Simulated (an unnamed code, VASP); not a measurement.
# MoSe2: VASP beside the unnamed code

```
CELL_PARAMETERS angstrom
3.37000 0.00000 0.00000
-1.68500 2.91851 0.00000
0.00000 0.00000 32.68329
ATOMIC_POSITIONS crystal
Se 0.33333 0.66667 0.44785
Se 0.33333 0.66667 0.55213
Mo 0.00000 0.00000 0.49999
```

Alike in both runs: task single point; functional PBE; dispersion D3(BJ); k mesh 9 × 9 × 1; occupations gaussian, width 0.02 eV; no spin polarisation.

|  | VASP | unnamed code |
| --- | --- | --- |
| version | VASP 6.6.1 | unnamed code |
| potentials or method | VASP PAW PBE potentials, release 64 (Se, Mo_sv), cutoff 400 eV | scalar-relativistic, plane waves, PAW |
| valence electrons in the cell | 26 | 46 |

|  | VASP | unnamed code | unnamed code less VASP |
| --- | --- | --- | --- |
| gap on the k mesh at the Fermi level (eV) | 1.37 | 1.37 | 0.000 |
| least direct gap on the mesh (eV) | 1.37 | 1.37 | 0.000 |
| rms of the force components (eV/Å) | 0.401 | 0.416 | +0.0152 |

VASP's potentials hold 26 valence electrons a cell and the unnamed code's 46, so a difference there can come from the potentials and not from the codes. The unnamed code's warnings: structure snapped to symmetry.

How long it took:

|  | VASP | unnamed code |
| --- | --- | --- |
| wall time | not given | 11 s |
| run on | 1 core | 2 threads |
| processor | Intel Xeon Platinum 8559C (Emerald Rapids) | Arm Neoverse N1 |
| launch command | `mpirun -np 1 vasp_std > vasp.out` | `dft run input.yaml --threads 2 --pin off --max-ram 6144MiB --backend cpu --events-out ev --progress --plain --runs-dir out` |

Each time is that of a single run on a shared host, so it is rough. A time includes anything else that the run computed. The unnamed code was a development build.
